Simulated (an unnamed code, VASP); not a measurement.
## CuB5 in VASP and in the unnamed code

```
CELL_PARAMETERS angstrom
3.78268 0.00000 0.00000
-1.89134 3.27590 0.00000
0.00000 0.00000 4.16483
ATOMIC_POSITIONS crystal
Cu 0.00000 0.00000 0.50000
B 0.50000 0.00000 0.50000
B 0.00000 0.50000 0.50000
B 0.50000 0.50000 0.50000
B 0.33333 0.66667 0.00000
B 0.66667 0.33333 0.00000
```

Alike in both runs: functional PBE; k mesh 12 × 12 × 10; occupations gaussian, width 0.1 eV; no spin polarisation.

The unnamed code relaxed the structure, and its values are those at the end. VASP's run is a single point on that final structure, the one shown.

```csv
,VASP,unnamed code
version,VASP 6.6.1,unnamed code
potentials or method,"VASP PAW PBE potentials, release 64 (Cu_sv_GW, B)","scalar-relativistic, plane waves, PAW"
plane-wave cutoff (eV),820,420
valence electrons in the cell,34,34
```

```csv
,VASP,unnamed code,unnamed code less VASP
gap on the k mesh at the Fermi level (eV),none,none,-
pressure (GPa),-0.1,0.0,+0.10
```

A gap of «none» marks a metal or a gap that the smearing closes. The functional is the same, so the differences come from potentials, cutoffs and numerics.

Time and hardware:

- unnamed code: 29 s of wall time on 1 thread of an Arm Neoverse V2, started by `dft run input.yaml --threads 1 --pin off --max-ram 2560MiB --backend cpu --events-out ev --progress --plain --runs-dir out`.

Each time is that of a single run on a shared host, so it is rough. The unnamed code's time covers its whole relaxation, of 4 steps. The unnamed code was a development build.
